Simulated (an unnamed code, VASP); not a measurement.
**One calculation of Cu, two programs**

Contents of INCAR:

```
ALGO = Normal ; EDIFF = 1E-6
ENCUT = 520 ; ISIF = 2
ISMEAR = -1 ; LASPH = T
LCHARG = F ; LREAL = F
LWAVE = F ; NBANDS = 12
NELM = 100 ; PREC = Accurate
SIGMA = 0.03
```

The input KPOINTS:

```
k-points
0
Gamma
  15 15 15
```

File POSCAR:

```
Cu
1.0
    0.0000000000      1.7588202533      1.7588202533
    1.7588202533      0.0000000000      1.7588202533
    1.7588202533      1.7588202533      0.0000000000
Cu
1
Direct
    0.0000000000      0.0000000000      0.0000000000
```

Input for the unnamed code:

```yaml
crystal:
  lattice:
    - [0.0, 1.7588202533, 1.7588202533]
    - [1.7588202533, 0.0, 1.7588202533]
    - [1.7588202533, 1.7588202533, 0.0]
  atoms:
    - { symbol: Cu, position: [0.0, 0.0, 0.0] }
hamiltonian:
  xc: lda
  pseudopotentials:
    kind: paw
    paw:
      Cu: "pseudopotentials/Cu.paw"
basis:
  ecutwfc: 420
  fft_grid_basis: typed
kpoints:
  mp_grid: { grid: [15, 15, 15], shift: [0, 0, 0] }
magnetization:
  spin_polarized: false
scf:
  occupations: { method: fermi_dirac, width: 0.03 }
  lower_state_search: "off"
output:
  stress: true
```

Alike in both runs: task single point; functional LDA; k mesh 15 × 15 × 15; occupations fermi-dirac, width 0.03 eV; no spin polarisation.

|  | VASP | unnamed code |
| --- | --- | --- |
| version | VASP 6.6.1 | unnamed code |
| potentials or method | VASP PAW LDA potentials, release 64 (Cu), cutoff 520 eV | plane waves (420 eV) with PAW, scalar-relativistic |
| valence electrons in the cell | 11 | 19 |

VASP gave:

| Property | Result |
| --- | --- |
| pressure (GPa) | 0.7 |

Task: What did the unnamed code give for the same quantities?

Result: Pressure (GPa): -0.1.

LDA's correlation is that of Perdew and Zunger in VASP and of Perdew and Wang (1992) in the unnamed code. VASP's potentials hold 11 valence electrons a cell and the unnamed code's 19, so a difference there can come from the potentials and not from the codes.

Time and hardware:

- unnamed code: 1.2 s of wall time on 2 threads of an Arm Neoverse N1, started by `dft run input.yaml --threads 2 --pin off --max-ram 5120MiB --backend cpu --events-out ev --progress --plain --runs-dir out`.

Each time is that of a single run on a host shared with other jobs, which can slow it. A time includes anything else that the run computed. The unnamed code was a development build. These times show the scale of the cost.
